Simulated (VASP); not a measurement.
# CdS (F-43m) in VASP: notebook

Runs on CdS. Level: PBE. Tasks: single point.

Program: VASP 6.6.1. These are calculated values, not measurements. Logs are shortened: lines on timing, memory, paths and dates and some standing lists are left out, and cuts for length are marked.

### Step 1. The cell of the first run

The structure is cubic, space group F-43m (No. 216). The conventional cell has a = 5.966 Å, b = 5.966 Å, c = 5.966 Å, α = 90.00°, β = 90.00°, γ = 90.00°. Within 3.4 Å of Cd (site symmetry -43m) lie 4 S at 2.58 Å. S (site symmetry -43m) has 4 Cd at 2.58 Å within 3.4 Å.

### Step 2. Single point, PBE (26.54 Å³/atom)

Contents of INCAR:

```
SYSTEM = CdS
  PREC = Accurate
  ENCUT = 500
  EDIFF = 1E-6
  ISMEAR = 0
  SIGMA = 0.01
  LREAL = .FALSE.
  LASPH = .TRUE.
  NELM = 120
  ALGO = Normal
  ISIF = 2
  LWAVE = .FALSE.
  LCHARG = .FALSE.
  GGA = PE
  NBANDS = 16
  GGA_COMPAT = .FALSE.
```

Contents of KPOINTS:

```
Automatic mesh
0
G
  8 8 8
  0 0 0
```

Contents of POSCAR:

```
CdS
1.0
    0.0000000000      2.9828355610      2.9828355610
    2.9828355610      0.0000000000      2.9828355610
    2.9828355610      2.9828355610      0.0000000000
Cd S
1 1
Direct
    0.0000000000      0.0000000000      0.0000000000
    0.2500000000      0.2500000000      0.2500000000
```

Potentials or basis: VASP PAW PBE potentials, release 64 (Cd, S).

The run is started by

```sh
$ cat potpaw_PBE.64/Cd/POTCAR potpaw_PBE.64/S/POTCAR > POTCAR
$ mpirun -np 1 vasp_std > vasp.out
```

OUTCAR:

```text
SYSTEM = CdS
   PREC = Accurate
   ENCUT = 500
   EDIFF = 1E-6
   ISMEAR = 0
   LREAL = .FALSE.
   LASPH = .TRUE.
   NELM = 120
   ISIF = 2
   GGA = PE

 ion  position               nearest neighbor table
   1  0.000  0.000  0.000-   2 2.58   2 2.58   2 2.58   2 2.58
   2  0.250  0.250  0.250-   1 2.58   1 2.58   1 2.58   1 2.58

  LATTYP: Found a face centered cubic cell.
 ALAT       =     5.9656711220

  Lattice vectors:

 A1 = (   0.0000000000,   2.9828355610,   2.9828355610)
 A2 = (   2.9828355610,   0.0000000000,   2.9828355610)
 A3 = (   2.9828355610,   2.9828355610,   0.0000000000)

Analysis of symmetry for initial positions (statically):
=====================================================================
 Subroutine PRICEL returns:
 Original cell was already a primitive cell.

 Routine SETGRP: Setting up the symmetry group for a
 face centered cubic supercell.

 Subroutine GETGRP returns: Found 24 space group operations
 (whereof 24 operations were pure point group operations)
 out of a pool of 48 trial point group operations.

The static configuration has the point symmetry T_d .

Analysis of symmetry for dynamics (positions and initial velocities):
=====================================================================
 Subroutine PRICEL returns:
 Original cell was already a primitive cell.

 Routine SETGRP: Setting up the symmetry group for a
 face centered cubic supercell.

 Subroutine GETGRP returns: Found 24 space group operations
 (whereof 24 operations were pure point group operations)
 out of a pool of 48 trial point group operations.

The dynamic configuration has the point symmetry T_d .

 Subroutine INISYM returns: Found 24 space group operations
 (whereof 24 operations are pure point group operations),
 and found     1 'primitive' translations

----------------------------------------------------------------------------------------

                                     Primitive cell

  volume of cell :      53.0784

  direct lattice vectors                    reciprocal lattice vectors
     0.000000000  2.982835561  2.982835561    -0.167625734  0.167625734  0.167625734
     2.982835561  0.000000000  2.982835561     0.167625734 -0.167625734  0.167625734
     2.982835561  2.982835561  0.000000000     0.167625734  0.167625734 -0.167625734

  length of vectors
     4.218366505  4.218366505  4.218366505     0.290336288  0.290336288  0.290336288

  position of ions in fractional coordinates (direct lattice)
     0.000000000  0.000000000  0.000000000
     0.250000000  0.250000000  0.250000000

  ion indices of the primitive-cell ions
   primitive index   ion index
                 1           1
                 2           2

----------------------------------------------------------------------------------------

 KPOINTS: Automatic mesh

Automatic generation of k-mesh.
 Grid dimensions read from file:
 generate k-points for:    8    8    8

 Generating k-lattice:

  Cartesian coordinates                     Fractional coordinates (reciprocal lattice)
    -0.020953217  0.020953217  0.020953217     0.125000000  0.000000000  0.000000000
     0.020953217 -0.020953217  0.020953217     0.000000000  0.125000000  0.000000000
     0.020953217  0.020953217 -0.020953217     0.000000000  0.000000000  0.125000000

  Length of vectors
     0.036292036  0.036292036  0.036292036

  Shift w.r.t. Gamma in fractional coordinates (k-lattice)
     0.000000000  0.000000000  0.000000000

 Subroutine IBZKPT returns following result:
 ===========================================

 Found     29 irreducible k-points:

 Following reciprocal coordinates:
            Coordinates               Weight
  0.000000  0.000000  0.000000      1.000000
  0.125000  0.000000  0.000000      8.000000
  0.250000  0.000000  0.000000      8.000000
  0.375000  0.000000  0.000000      8.000000
  0.500000  0.000000  0.000000      4.000000
  0.125000  0.125000  0.000000      6.000000
[... 16 lines left out ...]
  0.500000  0.250000  0.125000     48.000000
 -0.375000  0.250000  0.125000     24.000000
 [... further k-points ...]
   k-points           NKPTS =     29   k-points in BZ     NKDIM =     29   number of bands    NBANDS=     16
   number of dos      NEDOS =    301   number of ions     NIONS =      2
   total plane-waves  NPLWV =  32768
   dimension x,y,z NGX =    32 NGY =   32 NGZ =   32
   dimension x,y,z NGXF=    64 NGYF=   64 NGZF=   64
   ions per type =               1   1
   NGX,Y,Z   is equivalent  to a cutoff of  12.61, 12.61, 12.61 a.u.
   NGXF,Y,Z  is equivalent  to a cutoff of  25.22, 25.22, 25.22 a.u.
 SYSTEM =  CdS
   PREC   = accura    normal or accurate (medium, high low for compatibility)
   ISTART =      0    job   : 0-new  1-cont  2-samecut
   ICHARG =      2    charge: 1-file 2-atom 10-const
   ISPIN  =      1    spin polarized calculation?
   LNONCOLLINEAR =      F non collinear calculations
   LSORBIT =      F    spin-orbit coupling
   LASPH  =      T    aspherical Exc in radial PAW
   ENCUT  =  500.0 eV  36.75 Ry    6.06 a.u.   7.69  7.69  7.69*2*pi/ulx,y,z
   NELM   =    120;   NELMIN=  2; NELMDL= -5     # of ELM steps
   EDIFF  = 0.1E-05   stopping-criterion for ELM
   LREAL  =      F    real-space projection
   EDIFFG = 0.1E-04   stopping-criterion for IOM
   NSW    =      0    number of steps for IOM
   IBRION =     -1    ionic relax: 0-MD 1-quasi-New 2-CG
   NFREE  =      0    steps in history (QN), initial steepest desc. (CG)
   ISIF   =      2    stress and relaxation
   ISYM   =      2    0-nonsym 1-usesym 2-fastsym
   POTIM  = 0.5000    time-step for ionic-motion
   TEBEG  =    0.0;   TEEND  =   0.0 temperature during run
   PSTRESS=    0.0 pullay stress
   NELECT =      18.0000    total number of electrons
   NUPDOWN=      -1.0000    fix difference up-down
   EMIN   =  10.00;   EMAX   =-10.00  energy-range for DOS
   EFERMI =   0.00;   METHOD = LEGACY
   ISMEAR =     0;   SIGMA  =   0.01  broadening in eV -4-tet -1-fermi 0-gaus
   EFERMI_NEDOS =   21; number of points for ismear=-14 and -15
   IALGO  =     38    algorithm
   IMIX   =      4    mixing-type and parameters
     AMIX     =   0.40;   BMIX     =  1.00
     AMIX_MAG =   1.60;   BMIX_MAG =  1.00
  volume/ion in A,a.u.               =      26.54       179.10
  Fermi-wavevector in a.u.,A,eV,Ry     =   1.141633  2.157373 17.732813  1.303325
  Thomas-Fermi vector in A             =   2.278332
   LORBIT       =      0    0 simple, 1 ext, 2 COOP (PROOUT), +10 PAW based schemes
   GGA     = PE    functional components
   LHFCALC =     F    Hartree Fock is set to
   AEXX    =    0.0000 exact exchange contribution
   IVDW    =     0    specifies the selected vdW correction
   LEPSILON=     F    determine dielectric tensor
   LRPA    =     F    only Hartree local field effects (RPA)
 non-spin polarized calculation
 Gauss-broadening in eV      SIGMA  =   0.01
  energy-cutoff  :      500.00
  volume of cell :       53.08
 maximum number of plane-waves:      1365
   NGX = 15   NGY = 15   NGZ = 15

 number of electron      17.9999996 magnetization

 Free energy of the ion-electron system (eV)
  ---------------------------------------------------
  ext. energy  EPLUGINS =         0.00000000
  ---------------------------------------------------
  free energy    TOTEN  =        -6.14575643 eV

  energy without entropy =       -6.14575643  energy(sigma->0) =       -6.14575643

 E-fermi :   0.8354     XC(G=0):  -8.8378

 val. band max:        0.7616355526   @ k =   0.0000   0.0000   0.0000
 cond. band min:       1.7602143209   @ k =   0.0000   0.0000   0.0000
 fundamental gap:      0.9985787683
 Fermi energy:         0.8353735923

 k-point     1 :       0.0000    0.0000    0.0000
  band No.  band energies     occupation
      1     -11.2180      2.00000
      2      -6.7491      2.00000
      3      -6.7491      2.00000
      4      -6.7491      2.00000
      5      -6.3559      2.00000
      6      -6.3559      2.00000
[... 8 lines left out ...]
     15      12.1344      0.00000
     16      12.1344      0.00000

 k-point     2 :       0.1250    0.0000    0.0000
  band No.  band energies     occupation
      1     -11.1647      2.00000
      2      -6.7304      2.00000
      3      -6.7304      2.00000
      4      -6.6984      2.00000
      5      -6.3566      2.00000
      6      -6.3566      2.00000
[... 8 lines left out ...]
     15      11.5635      0.00000
     16      12.4624      0.00000

 k-point     3 :       0.2500    0.0000    0.0000
  band No.  band energies     occupation
      1     -11.0354      2.00000
      2      -6.6898      2.00000
      3      -6.6898      2.00000
      4      -6.5248      2.00000
      5      -6.3521      2.00000
      6      -6.3521      2.00000
[... 8 lines left out ...]
     15      11.3320      0.00000
     16      11.9210      0.00000

 k-point     4 :       0.3750    0.0000    0.0000
  band No.  band energies     occupation
      1     -10.9062      2.00000
      2      -6.6585      2.00000
      3      -6.6585      2.00000
      4      -6.3358      2.00000
      5      -6.3358      2.00000
      6      -6.2282      2.00000
[... 8 lines left out ...]
     15      12.1341      0.00000
     16      12.1341      0.00000
[... 324 lines left out ...]
 k-point    22 :       0.3750    0.2500    0.1250
  band No.  band energies     occupation
      1     -10.9405      2.00000
      2      -6.6450      2.00000
      3      -6.6242      2.00000
      4      -6.4725      2.00000
      5      -6.3450      2.00000
      6      -6.3009      2.00000
[... 8 lines left out ...]
     15      12.6212      0.00000
     16      14.3676      0.00000

 k-point    23 :       0.5000    0.2500    0.1250
  band No.  band energies     occupation
      1     -10.8389      2.00000
      2      -6.6157      2.00000
      3      -6.5947      2.00000
      4      -6.4041      2.00000
      5      -6.3277      2.00000
      6      -6.0933      2.00000
[... 8 lines left out ...]
     15      13.2797      0.00000
     16      13.6837      0.00000

 k-point    24 :      -0.3750    0.2500    0.1250
  band No.  band energies     occupation
      1     -10.7974      2.00000
      2      -6.6114      2.00000
      3      -6.5811      2.00000
      4      -6.3745      2.00000
      5      -6.3333      2.00000
      6      -5.9372      2.00000
[... 8 lines left out ...]
     15      12.8739      0.00000
     16      13.7089      0.00000

 [... further k-points ...]

------------------------ aborting loop because EDIFF is reached ----------------------------------------

  FORCE on cell =-STRESS in cart. coord.  units (eV):
  Direction    XX          YY          ZZ          XY          YZ          ZX
  --------------------------------------------------------------------------------------
  -------------------------------------------------------------------------------------
  Total       -0.2498595     -0.2498595     -0.2498595     -0.0000000      0.0000000      0.0000000
  in kB       -7.5420338     -7.5420338     -7.5420338     -0.0000000      0.0000000      0.0000000
  external PRESSURE =      -7.5420338 kB  Pullay stress =       0.0000000 kB

 VOLUME and BASIS-vectors are now :
 -----------------------------------------------------------------------------
  energy-cutoff  :      500.00
  volume of cell :       53.08
      direct lattice vectors                 reciprocal lattice vectors
     0.000000000  2.982835561  2.982835561    -0.167625734  0.167625734  0.167625734
     2.982835561  0.000000000  2.982835561     0.167625734 -0.167625734  0.167625734
     2.982835561  2.982835561  0.000000000     0.167625734  0.167625734 -0.167625734

 POSITION                                       TOTAL-FORCE (eV/Angst)
 -----------------------------------------------------------------------------------
      0.00000      0.00000      0.00000        -0.000000     -0.000000     -0.000000
      1.49142      1.49142      1.49142         0.000000      0.000000      0.000000
 -----------------------------------------------------------------------------------
    total drift:                                0.000000      0.000000     -0.000000

  FREE ENERGIE OF THE ION-ELECTRON SYSTEM (eV)
  ---------------------------------------------------
  free  energy   TOTEN  =        -6.1457564253 eV

  energy  without entropy=       -6.1457564253  energy(sigma->0) =       -6.14575643
```

Wall time 26 s (1 thread of Intel Xeon 8481C, shared host); peak memory 0.18 GiB.

Results:

```
Free energy            : -6.1458 eV
Pressure               : -0.8 GPa
Band gap on the k mesh : 1.00 eV
```

### Step 3. Single point, PBE (25.50 Å³/atom)

This run uses another cell than the first one, of 25.50 Å³/atom.

Contents of INCAR:

```
  ALGO = Normal
  EDIFF = 1E-6
  ENCUT = 500
  GGA = PE
  GGA_COMPAT = False
  ISIF = 2
  ISMEAR = 0
  LASPH = True
  LCHARG = True
  LELF = True
  LREAL = False
  LVHAR = True
  LWAVE = False
  NBANDS = 16
  NELM = 120
  PREC = Accurate
  SIGMA = 0.01
```

Contents of KPOINTS:

```
k-points
0
Gamma
  8 8 8
```

Contents of POSCAR:

```
CdS
1.0
    0.0000000000      2.9433231528      2.9433231528
    2.9433231528      0.0000000000      2.9433231528
    2.9433231528      2.9433231528      0.0000000000
Cd S
1 1
Direct
    0.0000000000      0.0000000000      0.0000000000
    0.2500000000      0.2500000000      0.2500000000
```

Potentials or basis: VASP PAW PBE potentials, release 64 (Cd, S).

The run is started by

```sh
$ cat potpaw_PBE.64/Cd/POTCAR potpaw_PBE.64/S/POTCAR > POTCAR
$ mpirun -np 1 vasp_std > vasp.out
```

Run time: 28 s. Hardware: 1 thread of Intel Xeon (Emerald Rapids), shared host; peak memory 0.17 GiB.

Results (log left out):

```yaml
Free_energy: -6.1413 eV
Pressure: 1.4 GPa
Band_gap_on_the_k_mesh: 1.09 eV
```

Levels at points of the mesh, in eV from the valence-band top:
| k point | band 7 | band 8 | band 9 | band 10 | band 11 | band 12 |
| --- | --- | --- | --- | --- | --- | --- |
| (0.00, 0.00, 0.00) | 0.00 | 0.00 | 0.00 | 1.09 | 6.55 | 6.55 |
| (0.50, 0.00, 0.00) | -4.24 | -0.71 | -0.71 | 2.97 | 7.01 | 7.01 |
| (0.50, 0.50, 0.00) | -3.83 | -1.79 | -1.79 | 3.60 | 4.31 | 9.12 |
